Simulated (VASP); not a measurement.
# MoSeO in VASP: settings compared

Aim: see how the results for MoSeO move with the level of theory and the settings. Levels: PBE, r2SCAN. Tasks: single point.

Everything below comes from runs of VASP 6.6.1. Logs are shortened: lines on timing, memory, paths and dates and some standing lists are left out, and cuts for length are marked.

## (1) The cell of the first run

The cell holds a slab with vacuum, 3 atoms: a = 3.120 Å, b = 3.120 Å, c = 29.714 Å, α = 90.00°, β = 90.00°, γ = 120.00°.

## (2) Single point, PBE

File INCAR:

```
SYSTEM = MoSeO
  PREC = Accurate
  ENCUT = 520
  EDIFF = 1E-6
  ISMEAR = -1
  SIGMA = 0.02
  LREAL = .False.
  LASPH = .True.
  NELM = 80
  ALGO = Normal
  ISIF = 2
  LWAVE = .False.
  LCHARG = .True.
  LDIPOL = .True.
  IDIPOL = 3
  DIPOL = 0.5 0.5 0.303
  GGA = PE
  LELF = .True.
  LVHAR = .True.
  LVACPOTAV = .True.
  NBANDS = 20
```

File KPOINTS:

```
Automatic mesh
0
Gamma
  12 12 1
  0 0 0
```

File POSCAR:

```
MoSeO
1.0
    3.1195222532      0.0000000000      0.0000000000
   -1.5597611266      2.7015855190      0.0000000000
    0.0000000000      0.0000000000     29.7142257640
Mo O Se
1 1 1
Direct
    0.0000000000      0.0000000000      0.3116551274
    0.3333333333      0.6666666667      0.3452928917
    0.6666666667      0.3333333333      0.2517076604
```

Potentials or basis: VASP PAW PBE potentials, release 64 (Mo_sv, O, Se).

The run is started by

```
$ cat potpaw_PBE.64/Mo_sv/POTCAR potpaw_PBE.64/O/POTCAR potpaw_PBE.64/Se/POTCAR > POTCAR
$ mpirun -np 1 vasp_std > vasp.out
```

OUTCAR:

```text
SYSTEM = MoSeO
   PREC = Accurate
   ENCUT = 520
   EDIFF = 1E-6
   ISMEAR = -1
   LREAL = .False.
   LASPH = .True.
   NELM = 80
   ISIF = 2
   GGA = PE

 ion  position               nearest neighbor table
   1  0.000  0.000  0.312-   2 2.06   2 2.06   2 2.06   3 2.53   3 2.53   3 2.53
   2  0.333  0.667  0.345-   1 2.06   1 2.06   1 2.06
   3  0.667  0.333  0.252-   1 2.53   1 2.53   1 2.53

  LATTYP: Found a hexagonal cell.
 ALAT       =     3.1195222532
 C/A-ratio  =     9.5252488529

  Lattice vectors:

 A1 = (   3.1195222532,   0.0000000000,   0.0000000000)
 A2 = (  -1.5597611266,   2.7015855190,   0.0000000000)
 A3 = (   0.0000000000,   0.0000000000,  29.7142257640)

Analysis of symmetry for initial positions (statically):
=====================================================================
 Subroutine PRICEL returns:
 Original cell was already a primitive cell.

 Routine SETGRP: Setting up the symmetry group for a
 hexagonal supercell.

 Subroutine GETGRP returns: Found  6 space group operations
 (whereof  6 operations were pure point group operations)
 out of a pool of 24 trial point group operations.

The static configuration has the point symmetry C_3v.

Analysis of symmetry for dynamics (positions and initial velocities):
=====================================================================
 Subroutine PRICEL returns:
 Original cell was already a primitive cell.

 Routine SETGRP: Setting up the symmetry group for a
 hexagonal supercell.

 Subroutine GETGRP returns: Found  6 space group operations
 (whereof  6 operations were pure point group operations)
 out of a pool of 24 trial point group operations.

The dynamic configuration has the point symmetry C_3v.

 Subroutine INISYM returns: Found  6 space group operations
 (whereof  6 operations are pure point group operations),
 and found     1 'primitive' translations

----------------------------------------------------------------------------------------

                                     Primitive cell

  volume of cell :     250.4213

  direct lattice vectors                    reciprocal lattice vectors
     3.119522253  0.000000000  0.000000000     0.320561906  0.185076503  0.000000000
    -1.559761127  2.701585519  0.000000000     0.000000000  0.370153006  0.000000000
     0.000000000  0.000000000 29.714225764     0.000000000  0.000000000  0.033653914

  length of vectors
     3.119522253  3.119522253 29.714225764     0.370153006  0.370153006  0.033653914

  position of ions in fractional coordinates (direct lattice)
     0.000000000  0.000000000  0.311655127
     0.333333333  0.666666667  0.345292892
     0.666666667  0.333333333  0.251707660

  ion indices of the primitive-cell ions
   primitive index   ion index
                 1           1
                 2           2
                 3           3

----------------------------------------------------------------------------------------

 KPOINTS: Automatic mesh

Automatic generation of k-mesh.
 Grid dimensions read from file:
 generate k-points for:   12   12    1

 Generating k-lattice:

  Cartesian coordinates                     Fractional coordinates (reciprocal lattice)
     0.026713492  0.015423042  0.000000000     0.083333333  0.000000000  0.000000000
     0.000000000  0.030846084  0.000000000     0.000000000  0.083333333  0.000000000
     0.000000000  0.000000000  0.033653914     0.000000000  0.000000000  1.000000000

  Length of vectors
     0.030846084  0.030846084  0.033653914

  Shift w.r.t. Gamma in fractional coordinates (k-lattice)
     0.000000000  0.000000000  0.000000000

 Subroutine IBZKPT returns following result:
 ===========================================

 Found     19 irreducible k-points:

 Following reciprocal coordinates:
            Coordinates               Weight
  0.000000  0.000000  0.000000      1.000000
  0.083333  0.000000  0.000000      6.000000
  0.166667  0.000000  0.000000      6.000000
  0.250000  0.000000  0.000000      6.000000
  0.333333  0.000000  0.000000      6.000000
  0.416667  0.000000  0.000000      6.000000
[... 11 lines left out ...]
  0.333333  0.250000  0.000000     12.000000
  0.333333  0.333333  0.000000      2.000000
   k-points           NKPTS =     19   k-points in BZ     NKDIM =     19   number of bands    NBANDS=     20
   number of dos      NEDOS =    301   number of ions     NIONS =      3
   total plane-waves  NPLWV = 129024
   dimension x,y,z NGX =    24 NGY =   24 NGZ =  224
   dimension x,y,z NGXF=    48 NGYF=   48 NGZF=  448
   ions per type =               1   1   1
   NGX,Y,Z   is equivalent  to a cutoff of  12.79, 12.79, 12.53 a.u.
   NGXF,Y,Z  is equivalent  to a cutoff of  25.58, 25.58, 25.06 a.u.
 SYSTEM =  MoSeO
   PREC   = accura    normal or accurate (medium, high low for compatibility)
   ISTART =      0    job   : 0-new  1-cont  2-samecut
   ICHARG =      2    charge: 1-file 2-atom 10-const
   ISPIN  =      1    spin polarized calculation?
   LNONCOLLINEAR =      F non collinear calculations
   LSORBIT =      F    spin-orbit coupling
   LASPH  =      T    aspherical Exc in radial PAW
   ENCUT  =  520.0 eV  38.22 Ry    6.18 a.u.   5.80  5.80 55.25*2*pi/ulx,y,z
   NELM   =     80;   NELMIN=  2; NELMDL= -5     # of ELM steps
   EDIFF  = 0.1E-05   stopping-criterion for ELM
   LREAL  =      F    real-space projection
   EDIFFG = 0.1E-04   stopping-criterion for IOM
   NSW    =      0    number of steps for IOM
   IBRION =     -1    ionic relax: 0-MD 1-quasi-New 2-CG
   NFREE  =      0    steps in history (QN), initial steepest desc. (CG)
   ISIF   =      2    stress and relaxation
   ISYM   =      2    0-nonsym 1-usesym 2-fastsym
   POTIM  = 0.5000    time-step for ionic-motion
   TEBEG  =    0.0;   TEEND  =   0.0 temperature during run
   PSTRESS=    0.0 pullay stress
   NELECT =      26.0000    total number of electrons
   NUPDOWN=      -1.0000    fix difference up-down
   EMIN   =  10.00;   EMAX   =-10.00  energy-range for DOS
   EFERMI =   0.00;   METHOD = LEGACY
   ISMEAR =    -1;   SIGMA  =   0.02  broadening in eV -4-tet -1-fermi 0-gaus
   EFERMI_NEDOS =   21; number of points for ismear=-14 and -15
   IALGO  =     38    algorithm
   IMIX   =      4    mixing-type and parameters
     AMIX     =   0.40;   BMIX     =  1.00
     AMIX_MAG =   1.60;   BMIX_MAG =  1.00
  volume/ion in A,a.u.               =      83.47       563.31
  Fermi-wavevector in a.u.,A,eV,Ry     =   0.769441  1.454033  8.055194  0.592040
  Thomas-Fermi vector in A             =   1.870431
   LORBIT       =      0    0 simple, 1 ext, 2 COOP (PROOUT), +10 PAW based schemes
   GGA     = PE    functional components
[... 5 lines left out ...]
 non-spin polarized calculation
  energy-cutoff  :      520.00
  volume of cell :      250.42
 maximum number of plane-waves:      6784
 NGX is ok and might be reduce to    24
   NGX = 11   NGY = 11   NGZ =111

 number of electron      25.9999997 magnetization

 dipolmoment           0.000000      0.000000      0.061536 electrons x Angstroem

 Free energy of the ion-electron system (eV)
  ---------------------------------------------------
  ext. energy  EPLUGINS =         0.00000000
  ---------------------------------------------------
  free energy    TOTEN  =       -22.16893568 eV

  energy without entropy =      -22.16841778  energy(sigma->0) =      -22.16867673

 E-fermi :  -2.6300     XC(G=0):  -2.4236

 val. band max:       -2.7310088479   @ k =   0.0000   0.0000   0.0000
 cond. band min:      -2.6245411288   @ k =   0.3333   0.3333   0.0000
 fundamental gap:      0.1064677191
 Fermi energy:        -2.6299874005

 k-point     1 :       0.0000    0.0000    0.0000
  band No.  band energies     occupation
      1     -64.7233      2.00000
      2     -38.8247      2.00000
      3     -38.6334      2.00000
      4     -38.6334      2.00000
      5     -22.0773      2.00000
      6     -17.8553      2.00000
[... 12 lines left out ...]
     19       1.7085      0.00000
     20       1.9886      0.00000

 k-point     2 :       0.0833    0.0000    0.0000
  band No.  band energies     occupation
      1     -64.7199      2.00000
      2     -38.8184      2.00000
      3     -38.6676      2.00000
      4     -38.6407      2.00000
      5     -22.0448      2.00000
      6     -17.7735      2.00000
[... 12 lines left out ...]
     19       1.8929      0.00000
     20       2.1927      0.00000

 k-point     3 :       0.1667    0.0000    0.0000
  band No.  band energies     occupation
      1     -64.7106      2.00000
      2     -38.8060      2.00000
      3     -38.7551      2.00000
      4     -38.6606      2.00000
      5     -21.9639      2.00000
      6     -17.5276      2.00000
[... 12 lines left out ...]
     19       2.3528      0.00000
     20       2.7001      0.00000

 k-point     4 :       0.2500    0.0000    0.0000
  band No.  band energies     occupation
      1     -64.6979      2.00000
      2     -38.8928      2.00000
      3     -38.7684      2.00000
      4     -38.6877      2.00000
      5     -21.8721      2.00000
      6     -17.1267      2.00000
[... 12 lines left out ...]
     19       3.0614      0.00000
     20       3.3812      0.00000

 k-point     5 :       0.3333    0.0000    0.0000
  band No.  band energies     occupation
      1     -64.6851      2.00000
      2     -39.0144      2.00000
      3     -38.7442      2.00000
      4     -38.7146      2.00000
      5     -21.8012      2.00000
      6     -16.6206      2.00000
[... 12 lines left out ...]
     19       3.7317      0.00000
     20       4.1491      0.00000

 k-point     6 :       0.4167    0.0000    0.0000
  band No.  band energies     occupation
      1     -64.6757      2.00000
      2     -39.1028      2.00000
      3     -38.7342      2.00000
      4     -38.7256      2.00000
      5     -21.7621      2.00000
      6     -16.1447      2.00000
[... 12 lines left out ...]
     19       3.9902      0.00000
     20       4.7353      0.00000

 k-point     7 :       0.5000    0.0000    0.0000
  band No.  band energies     occupation
      1     -64.6723      2.00000
      2     -39.1349      2.00000
      3     -38.7413      2.00000
      4     -38.7187      2.00000
      5     -21.7503      2.00000
      6     -15.9358      2.00000
[... 12 lines left out ...]
     19       3.8189      0.00000
     20       5.8761      0.00000
[... 162 lines left out ...]
 k-point    15 :       0.3333    0.1667    0.0000
  band No.  band energies     occupation
      1     -64.6723      2.00000
      2     -39.0721      2.00000
      3     -38.8080      2.00000
      4     -38.7186      2.00000
      5     -21.7328      2.00000
      6     -16.0026      2.00000
[... 12 lines left out ...]
     19       4.9426      0.00000
     20       5.7630      0.00000

 k-point    16 :       0.4167    0.1667    0.0000
  band No.  band energies     occupation
      1     -64.6693      2.00000
      2     -39.0933      2.00000
      3     -38.8209      2.00000
      4     -38.7129      2.00000
      5     -21.7209      2.00000
      6     -15.8216      2.00000
[... 12 lines left out ...]
     19       5.8208      0.00000
     20       6.4400      0.00000

 k-point    17 :       0.2500    0.2500    0.0000
  band No.  band energies     occupation
      1     -64.6723      2.00000
      2     -39.0424      2.00000
      3     -38.8389      2.00000
      4     -38.7186      2.00000
      5     -21.7269      2.00000
      6     -16.0242      2.00000
[... 12 lines left out ...]
     19       4.8785      0.00000
     20       5.6356      0.00000

 k-point    18 :       0.3333    0.2500    0.0000
  band No.  band energies     occupation
      1     -64.6676      2.00000
      2     -39.0483      2.00000
      3     -38.8878      2.00000
      4     -38.7097      2.00000
      5     -21.7039      2.00000
      6     -15.7564      2.00000
[... 12 lines left out ...]
     19       5.8808      0.00000
     20       6.2337      0.00000

 k-point    19 :       0.3333    0.3333    0.0000
  band No.  band energies     occupation
      1     -64.6659      2.00000
      2     -39.0134      2.00000
      3     -38.9433      2.00000
      4     -38.7064      2.00000
      5     -21.6928      2.00000
      6     -15.6641      2.00000
[... 12 lines left out ...]
     19       5.3801      0.00000
     20       7.1812      0.00000

------------------------ aborting loop because EDIFF is reached ----------------------------------------

  FORCE on cell =-STRESS in cart. coord.  units (eV):
  Direction    XX          YY          ZZ          XY          YZ          ZX
  --------------------------------------------------------------------------------------
  -------------------------------------------------------------------------------------
  Total        0.5962687      0.5962687      1.0274956      0.0000000      0.0000000      0.0000000
  in kB        3.8148844      3.8148844      6.5738430      0.0000000      0.0000000      0.0000000
  external PRESSURE =       4.7345373 kB  Pullay stress =       0.0000000 kB

 VOLUME and BASIS-vectors are now :
 -----------------------------------------------------------------------------
  energy-cutoff  :      520.00
  volume of cell :      250.42
      direct lattice vectors                 reciprocal lattice vectors
     3.119522253  0.000000000  0.000000000     0.320561906  0.185076503  0.000000000
    -1.559761127  2.701585519  0.000000000     0.000000000  0.370153006  0.000000000
     0.000000000  0.000000000 29.714225764     0.000000000  0.000000000  0.033653914

 POSITION                                       TOTAL-FORCE (eV/Angst)
 -----------------------------------------------------------------------------------
      0.00000      0.00000      9.26059         0.000000     -0.000000      0.056866
     -0.00000      1.80106     10.26011        -0.000000      0.000000      0.343153
      1.55976      0.90053      7.47930         0.000000     -0.000000     -0.400019
 -----------------------------------------------------------------------------------
    total drift:                               -0.000000     -0.000000     -0.000967

  FREE ENERGIE OF THE ION-ELECTRON SYSTEM (eV)
  ---------------------------------------------------
  free  energy   TOTEN  =       -22.1689356794 eV

  energy  without entropy=      -22.1684177773  energy(sigma->0) =      -22.16867673

 vacuum level on the upper side and lower side of the slab         2.932         1.611
```

It took 3.2 min on 1 thread of Intel Xeon 8259CL, shared host; peak memory 0.4 GiB.

Results:

```yaml
Free_energy: -22.1689 eV
Largest_force: 0.400 eV/Å
Band_gap_on_the_k_mesh: zero (band 13 reaches -2.62 eV, above the bottom of band 14 at -2.73 eV)
```

Forces in eV/Å, atoms in the order of the input:
```
Mo   0.000  0.000  0.057
O    0.000  0.000  0.343
Se   0.000  0.000 -0.400
```

(Part 1 of 2 ends here.)
